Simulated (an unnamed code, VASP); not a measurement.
**One calculation of Li2O, two programs**

```
CELL_PARAMETERS angstrom
0.00000 2.32685 2.32685
2.32685 0.00000 2.32685
2.32685 2.32685 0.00000
ATOMIC_POSITIONS crystal
O 0.00000 0.00000 0.00000
Li 0.25000 0.25000 0.25000
Li 0.75000 0.75000 0.75000
```

Alike in both runs: task single point; functional PBE; k mesh 10 × 10 × 10; occupations gaussian, width 0.018 eV; no spin polarisation.

|  | VASP | unnamed code |
| --- | --- | --- |
| version | VASP 6.6.1 | unnamed code |
| potentials or method | VASP PAW PBE potentials, release 64 (O, Li_sv) | unnamed-code PAW |
| plane-wave cutoff (eV) | 750 | 420 |
| valence electrons in the cell | 12 | 12 |

The unnamed code gave:

```
gap on the k mesh at the Fermi level (eV) : 4.95
least direct gap on the mesh (eV)         : 5.11
pressure (GPa)                            : -1.4
```

Problem. Which values does VASP return?

Solution. gap on the k mesh at the Fermi level (eV): 4.94; least direct gap on the mesh (eV): 5.11; pressure (GPa): -1.7.

Cost of the runs:

- unnamed code: 0.29 s of wall time on 2 threads of an Intel Xeon 6975P-C (Granite Rapids), started by `dft run input.yaml --threads 2 --pin off --max-ram 5632MiB --backend cpu --events-out ev --progress --plain --runs-dir out`.

Each time is that of a single run on a host shared with other jobs, which can slow it. A run may also have computed things that aren't shown. The unnamed code was a development build.
